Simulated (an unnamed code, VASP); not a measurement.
# Two plane-wave programs on YCo2B2

File INCAR:

```
PREC     = Accurate       # precision mode
ENCUT    = 520            # plane-wave cutoff, eV
EDIFF    = 1E-6           # SCF threshold, eV
ISMEAR   = -1             # smearing method
SIGMA    = 0.1086         # smearing width, eV
LREAL    = F              # projectors in reciprocal space
LASPH    = T              # aspherical terms in the spheres
NELM     = 100            # most SCF steps
ALGO     = Normal         # electronic algorithm
ISIF     = 2              # what is computed and relaxed
LWAVE    = F              # write WAVECAR
LCHARG   = F              # write CHGCAR
GGA      = CA             # functional
NBANDS   = 26             # bands
```

The input KPOINTS:

```
Automatic mesh
0
Gamma
  7 7 7
```

Contents of POSCAR:

```
YCo2B2
1.0
   -1.8013437000      1.8013437000      4.7169623200
    1.8013437000     -1.8013437000      4.7169623200
    1.8013437000      1.8013437000     -4.7169623200
Co B Y
2 2 1
Direct
    0.7500000000      0.2500000000      0.5000000000
    0.2500000000      0.7500000000      0.5000000000
    0.3780000000      0.3780000000      0.0000000000
    0.6220000000      0.6220000000      0.0000000000
    0.0000000000      0.0000000000      0.0000000000
```

Input for the unnamed code:

```yaml
crystal:
  lattice:
    - [-1.8013437, 1.8013437, 4.71696232]
    - [1.8013437, -1.8013437, 4.71696232]
    - [1.8013437, 1.8013437, -4.71696232]
  atoms:
    - { symbol: Co, position: [0.75, 0.25, 0.5] }
    - { symbol: Co, position: [0.25, 0.75, 0.5] }
    - { symbol: B, position: [0.378, 0.378, 0.0] }
    - { symbol: B, position: [0.622, 0.622, 0.0] }
    - { symbol: "Y", position: [0.0, 0.0, 0.0] }
  symmetry: { tolerance: 0.0003 }
kpoints:
  mp_grid: { grid: [7, 7, 7], shift: [0, 0, 0] }
magnetization:
  spin_polarized: false
scf:
  occupations: { method: fermi_dirac, width: 0.1086 }
hamiltonian:
  pseudopotentials: { kind: paw }
  xc: lda
basis:
  ecutwfc: 420
output:
  forces: true
  stress: true
  eigenvalues: true
  write_density: true
  write_potential: true
  elf: true
  volumetric_format: npy
```

Alike in both runs: task single point; functional LDA; k mesh 7 × 7 × 7; occupations fermi-dirac, width 0.1086 eV; no spin polarisation.

|  | VASP | unnamed code |
| --- | --- | --- |
| version | VASP 6.6.1 | unnamed code |
| potentials or method | VASP PAW LDA potentials, release 64 (Co, B, Y_sv) | PAW plane waves |
| plane-wave cutoff (eV) | 520 | 420 |
| valence electrons in the cell | 35 | 51 |

|  | VASP | unnamed code | unnamed code less VASP |
| --- | --- | --- | --- |
| gap on the k mesh at the Fermi level (eV) | none | none | - |
| pressure (GPa) | -23.7 | -23.7 | 0.00 |
| traceless stress, the component that is largest in VASP (GPa) | -2.80 | -2.69 | +0.105 |
| rms of the force components (eV/Å) | 0.594 | 0.603 | +0.0093 |

LDA's correlation is that of Perdew and Zunger in VASP and of Perdew and Wang (1992) in the unnamed code. Atom by atom the forces differ by 0.009 eV/Å (rms over components). A gap of «none» marks a metal or a gap that the smearing closes. VASP's potentials hold 35 valence electrons a cell and the unnamed code's 51, so a difference there can come from the potentials and not from the codes.

Cost of the runs:

- unnamed code: 5.1 s of wall time on 1 thread of an Arm Neoverse V2, started by `dft run input.yaml --threads 1 --pin off --max-ram 2560MiB --backend cpu --events-out ev --progress --plain --runs-dir out`.

Each time is that of a single run on a shared host, so it is rough. A time includes anything else that the run computed. The unnamed code was a development build.
